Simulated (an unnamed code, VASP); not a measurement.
**One calculation of InSb, two programs**

```
In Sb
1.0
    -0.10407    3.27383    3.27383
     3.27383   -0.10407    3.27383
     3.27383    3.27383   -0.10407
In Sb
1 1
Direct
  0.99746 0.99746 0.99746
  0.25254 0.25254 0.25254
```

Change from the starting cell: epitaxial_111 strain +3.0%.

Alike in both runs: task single point; functional r2SCAN; k mesh 6 × 6 × 6; occupations fermi-dirac, width 0.02 eV; no spin polarisation.

```csv
,VASP,unnamed code
version,VASP 6.6.1,unnamed code
potentials or method,"VASP PAW PBE potentials, release 64 (In_d, Sb)","plane waves, PAW"
plane-wave cutoff (eV),520,500
valence electrons in the cell,18,28
```

|  | VASP | unnamed code | unnamed code less VASP |
| --- | --- | --- | --- |
| pressure (GPa) | -1.6 | -1.6 | +0.01 |
| traceless stress, the component that is largest in VASP (GPa) | 0.81 | 0.81 | -0.003 |

VASP's potentials were made for PBE, not for r2SCAN. VASP's potentials hold 18 valence electrons a cell and the unnamed code's 28, so a difference there can come from the potentials and not from the codes.

Neither program's run includes spin-orbit coupling.

How long it took:

|  | VASP | unnamed code |
| --- | --- | --- |
| wall time | not given | 4.6 s |
| run on | 1 core | 2 threads |
| processor | Intel Xeon Platinum 8259CL (Skylake/Cascade Lake) | AMD EPYC 7R13 (Zen 3) |
| launch command | `mpirun -np 1 vasp_std > vasp.out` | `dft run input.yaml --threads 2 --pin off --max-ram 29491MiB --backend cpu --events-out ev --progress --plain --runs-dir out` |

Each run was timed once on a shared host, so it is rough. A time includes anything else that the run computed. The unnamed code was a development build. These times show the scale of the cost.
